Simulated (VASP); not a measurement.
# Mo in VASP: further runs

Mo is run at these levels: PBEsol, r2SCAN; tasks: single point.

All numbers are computed with VASP 6.6.1; they aren't measurements. Logs are shortened: lines on timing, memory, paths and dates and some standing lists are left out, and cuts for length are marked.

**1. The cell of the first run**

The structure is cubic, space group Im-3m (No. 229). Conventional cell: a = 3.129 Å, b = 3.129 Å, c = 3.129 Å, α = 90.00°, β = 90.00°, γ = 90.00°. Mo (site symmetry m-3m) has 14 Mo at 2.71 to 3.13 Å within 3.6 Å.

**2. Single point, PBEsol**

The input, INCAR:

```
ALGO = Fast
EDIFF = 1E-7
ENCUT = 520
GGA = PS
ISIF = 2
ISMEAR = 0
LASPH = T
LCHARG = F
LREAL = F
LWAVE = F
NBANDS = 21
NELM = 60
PREC = Accurate
SIGMA = 0.15
```

The input, KPOINTS:

```
k-points
0
Gamma
  24 24 14
```

The input, POSCAR:

```
Mo
1.0
   -1.5646534271      1.5646534271      1.5646534271
    1.5646534271     -1.5646534271      1.5646534271
    3.1293068543      3.1293068543      0.0000000000
Mo
2
Direct
    0.0000000000      0.0000000000      0.0000000000
    0.5000000000      0.5000000000      0.5000000000
```

Potentials or basis: VASP PAW PBE potentials, release 64 (Mo_sv).

Run with:

```
$ cat potpaw_PBE.64/Mo_sv/POTCAR > POTCAR
$ mpirun -np 1 vasp_std > vasp.out
```

OUTCAR:

```text
EDIFF = 1E-7
   ENCUT = 520
   GGA = PS
   ISIF = 2
   ISMEAR = 0
   LASPH = T
   LREAL = F
   NELM = 60
   PREC = Accurate

 ion  position               nearest neighbor table
   1  0.000  0.000  0.000-   2 2.71   2 2.71   2 2.71   2 2.71   2 3.13   2 3.13   2 3.13   2 3.13

   2  0.500  0.500  0.500-   1 2.71   1 2.71   1 2.71   1 2.71   1 3.13   1 3.13   1 3.13   1 3.13

  LATTYP: Found a base centered orthorhombic cell.
 ALAT       =     3.1293068542
 B/A-ratio  =     1.4142135624
 C/A-ratio  =     1.4142135624

  Lattice vectors:

 A1 = (  -1.5646534271,   1.5646534271,   1.5646534271)
 A2 = (   1.5646534271,  -1.5646534271,   1.5646534271)
 A3 = (   3.1293068543,   3.1293068543,   0.0000000000)

Analysis of symmetry for initial positions (statically):
=====================================================================
 Subroutine PRICEL returns following result:

  LATTYP: Found a body centered cubic cell.
 ALAT       =     3.1293068542

  Lattice vectors:

 A1 = (  -1.5646534271,   1.5646534271,  -1.5646534271)
 A2 = (  -1.5646534272,  -1.5646534272,   1.5646534271)
 A3 = (   1.5646534272,   1.5646534272,   1.5646534271)

   2 primitive cells build up your supercell.

 Routine SETGRP: Setting up the symmetry group for a
 base centered orthorhombic supercell.

 Subroutine GETGRP returns: Found  8 space group operations
 (whereof  8 operations were pure point group operations)
 out of a pool of  8 trial point group operations.

The static configuration has the point symmetry D_2h.

Analysis of symmetry for dynamics (positions and initial velocities):
=====================================================================
 Subroutine PRICEL returns following result:

  LATTYP: Found a body centered cubic cell.
 ALAT       =     3.1293068542

  Lattice vectors:

 A1 = (  -1.5646534271,   1.5646534271,  -1.5646534271)
 A2 = (  -1.5646534272,  -1.5646534272,   1.5646534271)
 A3 = (   1.5646534272,   1.5646534272,   1.5646534271)

   2 primitive cells build up your supercell.

 Routine SETGRP: Setting up the symmetry group for a
 base centered orthorhombic supercell.

 Subroutine GETGRP returns: Found  8 space group operations
 (whereof  8 operations were pure point group operations)
 out of a pool of  8 trial point group operations.

The dynamic configuration has the point symmetry D_2h.

 Subroutine INISYM returns: Found  8 space group operations
 (whereof  8 operations are pure point group operations),
 and found     2 'primitive' translations

----------------------------------------------------------------------------------------

                                     Primitive cell

  volume of cell :      15.3220

  direct lattice vectors                    reciprocal lattice vectors
    -1.564653427  1.564653427 -1.564653427    -0.319559585  0.319559585  0.000000000
    -1.564653427 -1.564653427  1.564653427    -0.319559585  0.000000000  0.319559585
     1.564653427  1.564653427  1.564653427    -0.000000000  0.319559585  0.319559585

  length of vectors
     2.710059232  2.710059232  2.710059232     0.451925499  0.451925499  0.451925499

  position of ions in fractional coordinates (direct lattice)
     0.000000000  0.000000000  0.000000000

  ion indices of the primitive-cell ions
   primitive index   ion index
                 1           1

----------------------------------------------------------------------------------------

 KPOINTS: k-points

Automatic generation of k-mesh.
 Grid dimensions read from file:
 generate k-points for:   24   24   14

 Generating k-lattice:

  Cartesian coordinates                     Fractional coordinates (reciprocal lattice)
    -0.006657491  0.006657491  0.013314983     0.041666667  0.000000000  0.000000000
     0.006657491 -0.006657491  0.013314983     0.000000000  0.041666667  0.000000000
     0.011412842  0.011412842  0.000000000     0.000000000  0.000000000  0.071428571

  Length of vectors
     0.016307457  0.016307457  0.016140196

  Shift w.r.t. Gamma in fractional coordinates (k-lattice)
     0.000000000  0.000000000  0.000000000

 Subroutine IBZKPT returns following result:
 ===========================================

 Found   1256 irreducible k-points:

 Following reciprocal coordinates:
            Coordinates               Weight
  0.000000  0.000000  0.000000      1.000000
  0.041667  0.000000  0.000000      4.000000
  0.083333  0.000000  0.000000      4.000000
  0.125000  0.000000  0.000000      4.000000
  0.166667  0.000000  0.000000      4.000000
  0.208333  0.000000  0.000000      4.000000
[... 16 lines left out ...]
  0.416667  0.041667  0.000000      4.000000
  0.458333  0.041667  0.000000      4.000000
 [... further k-points ...]
   k-points           NKPTS =   1256   k-points in BZ     NKDIM =   1256   number of bands    NBANDS=     21
   number of dos      NEDOS =    301   number of ions     NIONS =      2
   total plane-waves  NPLWV =  14400
   dimension x,y,z NGX =    20 NGY =   20 NGZ =   36
   dimension x,y,z NGXF=    40 NGYF=   40 NGZF=   72
   ions per type =               2
   NGX,Y,Z   is equivalent  to a cutoff of  12.27, 12.27, 13.52 a.u.
   NGXF,Y,Z  is equivalent  to a cutoff of  24.54, 24.54, 27.05 a.u.
 SYSTEM =  unknown system
   PREC   = accura    normal or accurate (medium, high low for compatibility)
   ISTART =      0    job   : 0-new  1-cont  2-samecut
   ICHARG =      2    charge: 1-file 2-atom 10-const
   ISPIN  =      1    spin polarized calculation?
   LNONCOLLINEAR =      F non collinear calculations
   LSORBIT =      F    spin-orbit coupling
   LASPH  =      T    aspherical Exc in radial PAW
   ENCUT  =  520.0 eV  38.22 Ry    6.18 a.u.   5.04  5.04  8.23*2*pi/ulx,y,z
   NELM   =     60;   NELMIN=  2; NELMDL= -5     # of ELM steps
   EDIFF  = 0.1E-06   stopping-criterion for ELM
   LREAL  =      F    real-space projection
   EDIFFG = 0.1E-05   stopping-criterion for IOM
   NSW    =      0    number of steps for IOM
   IBRION =     -1    ionic relax: 0-MD 1-quasi-New 2-CG
   NFREE  =      0    steps in history (QN), initial steepest desc. (CG)
   ISIF   =      2    stress and relaxation
   ISYM   =      2    0-nonsym 1-usesym 2-fastsym
   POTIM  = 0.5000    time-step for ionic-motion
   TEBEG  =    0.0;   TEEND  =   0.0 temperature during run
   PSTRESS=    0.0 pullay stress
   NELECT =      28.0000    total number of electrons
   NUPDOWN=      -1.0000    fix difference up-down
   EMIN   =  10.00;   EMAX   =-10.00  energy-range for DOS
   EFERMI =   0.00;   METHOD = LEGACY
   ISMEAR =     0;   SIGMA  =   0.15  broadening in eV -4-tet -1-fermi 0-gaus
   EFERMI_NEDOS =   21; number of points for ismear=-14 and -15
   IALGO  =     68    algorithm
   IMIX   =      4    mixing-type and parameters
     AMIX     =   0.40;   BMIX     =  1.00
     AMIX_MAG =   1.60;   BMIX_MAG =  1.00
  volume/ion in A,a.u.               =      15.32       103.40
  Fermi-wavevector in a.u.,A,eV,Ry     =   1.588593  3.002006 34.336047  2.523628
  Thomas-Fermi vector in A             =   2.687573
   LORBIT       =      0    0 simple, 1 ext, 2 COOP (PROOUT), +10 PAW based schemes
   GGA     = PS    functional components
   LHFCALC =     F    Hartree Fock is set to
   AEXX    =    0.0000 exact exchange contribution
   IVDW    =     0    specifies the selected vdW correction
   LEPSILON=     F    determine dielectric tensor
   LRPA    =     F    only Hartree local field effects (RPA)
 non-spin polarized calculation
 RMM-DIIS sequential band-by-band and
 Gauss-broadening in eV      SIGMA  =   0.15
  energy-cutoff  :      520.00
  volume of cell :       30.64
 maximum number of plane-waves:       854
   NGX = 11   NGY = 11   NGZ = 17

 number of electron      27.9999997 magnetization

 Free energy of the ion-electron system (eV)
  ---------------------------------------------------
  ext. energy  EPLUGINS =         0.00000000
  ---------------------------------------------------
  free energy    TOTEN  =       -23.56283329 eV

  energy without entropy =      -23.54838424  energy(sigma->0) =      -23.55560876

 E-fermi :  12.8156     XC(G=0): -13.6421

 val. band max:       12.8151400632   @ k =   0.5000   0.0833   0.4286
 cond. band min:      12.8160415298   @ k =   0.2500   0.1667   0.2143
 fundamental gap:      0.0009014666
 Fermi energy:        12.8155589708

 k-point     1 :       0.0000    0.0000    0.0000
  band No.  band energies     occupation
      1     -48.4075      2.00000
      2     -48.1182      2.00000
      3     -23.1479      2.00000
      4     -22.1234      2.00000
      5     -21.6623      2.00000
      6     -21.6485      2.00000
[... 13 lines left out ...]
     20      17.7135      0.00000
     21      24.7601      0.00000

 k-point     2 :       0.0417    0.0000    0.0000
  band No.  band energies     occupation
      1     -48.4039      2.00000
      2     -48.1169      2.00000
      3     -23.1397      2.00000
      4     -22.1311      2.00000
      5     -21.6731      2.00000
      6     -21.6688      2.00000
[... 13 lines left out ...]
     20      17.8591      0.00000
     21      24.8430      0.00000

 k-point     3 :       0.0833    0.0000    0.0000
  band No.  band energies     occupation
      1     -48.3933      2.00000
      2     -48.1134      2.00000
      3     -23.1153      2.00000
      4     -22.1557      2.00000
      5     -21.7305      2.00000
      6     -21.7023      2.00000
[... 13 lines left out ...]
     20      18.2918      0.00000
     21      25.0254      0.00000
[... 457 lines left out ...]
 k-point    23 :       0.4167    0.0417    0.0000
  band No.  band energies     occupation
      1     -48.1504      2.00000
      2     -48.1000      2.00000
      3     -22.8425      2.00000
      4     -22.7873      2.00000
      5     -22.4193      2.00000
      6     -22.1558      2.00000
[... 13 lines left out ...]
     20      21.1708      0.00000
     21      23.7514      0.00000

 k-point    24 :       0.4583    0.0417    0.0000
  band No.  band energies     occupation
      1     -48.1247      2.00000
      2     -48.1125      2.00000
      3     -22.8726      2.00000
      4     -22.8517      2.00000
      5     -22.3151      2.00000
      6     -22.2487      2.00000
[... 13 lines left out ...]
     20      20.1549      0.00000
     21      24.4713      0.00000

 [... further k-points ...]

------------------------ aborting loop because EDIFF is reached ----------------------------------------

  FORCE on cell =-STRESS in cart. coord.  units (eV):
  Direction    XX          YY          ZZ          XY          YZ          ZX
  --------------------------------------------------------------------------------------
  -------------------------------------------------------------------------------------
  Total        0.1239474      0.1239474      0.1234469      0.0155147      0.0000000      0.0000000
  in kB        6.4804262      6.4804262      6.4542568      0.8111660      0.0000000      0.0000000
  external PRESSURE =       6.4717031 kB  Pullay stress =       0.0000000 kB

 VOLUME and BASIS-vectors are now :
 -----------------------------------------------------------------------------
  energy-cutoff  :      520.00
  volume of cell :       30.64
      direct lattice vectors                 reciprocal lattice vectors
    -1.564653427  1.564653427  1.564653427    -0.159779793  0.159779793  0.319559585
     1.564653427 -1.564653427  1.564653427     0.159779793 -0.159779793  0.319559585
     3.129306854  3.129306854  0.000000000     0.159779793  0.159779793  0.000000000

 POSITION                                       TOTAL-FORCE (eV/Angst)
 -----------------------------------------------------------------------------------
      0.00000      0.00000      0.00000        -0.000000     -0.000000     -0.000000
      1.56465      1.56465      1.56465         0.000000      0.000000      0.000000
 -----------------------------------------------------------------------------------
    total drift:                                0.000000      0.000000      0.000000

  FREE ENERGIE OF THE ION-ELECTRON SYSTEM (eV)
  ---------------------------------------------------
  free  energy   TOTEN  =       -23.5628332858 eV

  energy  without entropy=      -23.5483842378  energy(sigma->0) =      -23.55560876
```

It took 6.2 min on 1 thread of Intel Xeon Platinum 8559C (Emerald Rapids), shared host; peak memory 0.67 GiB.

What came out:

```yaml
Free_energy: -23.5628 eV
Pressure: 0.6 GPa
Band_gap_on_the_k_mesh: zero (bands 14 and 15 overlap by 3.03 eV)
```

Levels at points of the mesh, in eV from the Fermi level:
| k point | band 11 | band 12 | band 13 | band 14 | band 15 | band 16 | band 17 | band 18 |
| --- | --- | --- | --- | --- | --- | --- | --- | --- |
| (0.00, 0.00, 0.00) | -3.54 | -1.43 | -1.43 | -1.43 | 1.66 | 1.66 | 1.66 | 1.70 |
| (0.50, 0.00, 0.00) | -3.08 | -3.08 | -1.77 | -1.77 | 1.31 | 1.31 | 2.52 | 2.52 |
| (0.50, 0.50, 0.00) | -5.50 | -3.53 | 1.66 | 1.71 | 2.35 | 4.10 | 4.10 | 4.10 |
| (0.00, 0.00, 0.50) | -2.61 | -2.61 | -1.63 | -1.63 | 1.06 | 1.06 | 1.12 | 1.12 |
| (0.50, 0.00, 0.50) | -3.54 | -3.54 | 1.66 | 1.66 | 1.70 | 1.70 | 2.35 | 2.35 |
| (0.50, 0.50, 0.50) | -3.47 | -3.47 | -0.83 | -0.83 | 0.28 | 0.28 | 4.48 | 4.48 |

Caveat: the PAW data sets were made with another functional, which shifts forces and pressure a little.

**3. Single point, r2SCAN (strained)**

The input, POSCAR:

```
Mo
1.0
   -1.6251995000      1.6251995000      1.6251995000
    1.6251995000     -1.6251995000      1.6251995000
    1.6251995000      1.6251995000     -1.6251995000
Mo
1
Direct
    0.0000000000      0.0000000000      0.0000000000
```

The input, INCAR.step1:

```
SYSTEM = Mo
ALGO = Normal
EDIFF = 1E-4
ENCUT = 520
GGA = PE
ISMEAR = 0
LASPH = .True.
LCHARG = .False.
LREAL = .False.
LWAVE = .True.
NBANDS = 13
NELM = 60
PREC = Accurate
SIGMA = 0.1
```

The input, INCAR.step2:

```
SYSTEM = Mo
ALGO = Normal
EDIFF = 1E-6
ENCUT = 520
ISIF = 2
ISMEAR = 0
ISTART = 1
LASPH = .True.
LCHARG = .False.
LMIXTAU = .True.
LREAL = .False.
LWAVE = .False.
METAGGA = R2SCAN
NBANDS = 13
NELM = 60
PREC = Accurate
SIGMA = 0.1
```

The input, KPOINTS:

```
k-points
0
Gamma
  18 18 18
  0 0 0
```

Potentials or basis: VASP PAW PBE potentials, release 64 (Mo_sv).

Run with:

```
$ cat potpaw_PBE.64/Mo_sv/POTCAR > POTCAR
$ cp INCAR.step1 INCAR
$ mpirun -np 1 vasp_std > vasp.out
$ cp INCAR.step2 INCAR
$ mpirun -np 1 vasp_std > vasp.out
```

Wall time 97 s (1 thread of Oxide Virtual Turin-like, shared host); peak memory 0.14 GiB.

It converged, with:

| Item | Value |
| --- | --- |
| Free energy | -25.9778 eV |
| Pressure | -20.2 GPa |
| Band gap on the k mesh | zero (bands 7 and 8 overlap by 4.87 eV) |

Levels at points of the mesh, in eV from the Fermi level:
| k point | band 4 | band 5 | band 6 | band 7 | band 8 | band 9 | band 10 | band 11 |
| --- | --- | --- | --- | --- | --- | --- | --- | --- |
| (0.00, 0.00, 0.00) | -35.90 | -7.33 | -1.25 | -1.25 | -1.25 | 1.75 | 1.75 | 15.34 |
| (0.50, 0.00, 0.00) | -35.90 | -5.03 | -3.15 | 1.25 | 1.68 | 2.31 | 4.29 | 10.83 |
| (0.50, 0.50, 0.50) | -36.68 | -4.92 | -4.92 | 3.62 | 3.62 | 3.62 | 8.75 | 8.75 |

Caveat: the cell differs from its parent crystal (strained); the cell stands under tension; the PAW data sets were made with another functional, which shifts forces and pressure a little.

**4. Single point, PBEsol (strained)**

The input, INCAR:

```
SYSTEM = Mo
PREC     = Accurate       ! precision mode
ENCUT    = 520            ! plane-wave cutoff, eV
EDIFF    = 1E-7           ! SCF threshold, eV
ISMEAR   = 0              ! smearing method
SIGMA    = 0.1            ! smearing width, eV
LREAL    = .False.        ! projectors in reciprocal space
LASPH    = .True.         ! aspherical terms in the spheres
NELM     = 80             ! most SCF steps
ALGO     = Fast           ! electronic algorithm
ISIF     = 2              ! what is computed and relaxed
LWAVE    = .False.        ! write WAVECAR
LCHARG   = .True.         ! write CHGCAR
GGA      = PS             ! functional
LELF     = .True.         ! ELF
LVHAR    = .True.       
NBANDS   = 13             ! bands
```

The input, KPOINTS:

```
Automatic mesh
0
Gamma
  16 16 16
  0 0 0
```

The input, POSCAR:

```
Mo
1.0
   -1.6504611800      1.6033311800      1.6033311800
    1.6504611800     -1.6033311800      1.6033311800
    1.6504611800      1.6033311800     -1.6033311800
Mo
1
Direct
    0.0000000000      0.0000000000      0.0000000000
```

Run with:

```
$ cat potpaw_PBE.64/Mo_sv/POTCAR > POTCAR
$ mpirun -np 1 vasp_std > vasp.out
```

Run time: 49 s. Hardware: 1 thread of Oxide Virtual Turin-like, shared host; peak memory 0.16 GiB.

It converged, with:

```yaml
Free_energy: -11.6513 eV
Pressure: -22.6 GPa
Band_gap_on_the_k_mesh: zero (bands 7 and 8 overlap by 4.55 eV)
```

Stress tensor (GPa, compression positive):
```
-27.54   0.00   0.00
  0.00 -20.15   0.00
  0.00   0.00 -20.15
```

Levels at points of the mesh, in eV from the Fermi level:
| k point | band 4 | band 5 | band 6 | band 7 | band 8 | band 9 | band 10 | band 11 |
| --- | --- | --- | --- | --- | --- | --- | --- | --- |
| (0.00, 0.00, 0.00) | -34.62 | -6.96 | -1.28 | -1.28 | -0.99 | 1.34 | 1.70 | 14.37 |
| (0.50, 0.00, 0.00) | -34.64 | -4.86 | -3.21 | 1.51 | 1.77 | 2.21 | 4.30 | 10.63 |
| (0.00, 0.50, 0.00) | -34.62 | -4.83 | -2.90 | 1.30 | 1.34 | 2.08 | 4.23 | 10.37 |
| (0.50, 0.50, 0.50) | -35.35 | -4.87 | -4.80 | 3.53 | 3.62 | 3.62 | 7.95 | 8.70 |

Caveat: the cell differs from its parent crystal (strained); the stress differs along the axes, from -28 to -20 GPa; the PAW data sets were made with another functional, which shifts forces and pressure a little.

[end of part 1 of 2]

The gap in the log of VASP goes by the Fermi energy; the results here count the filled bands.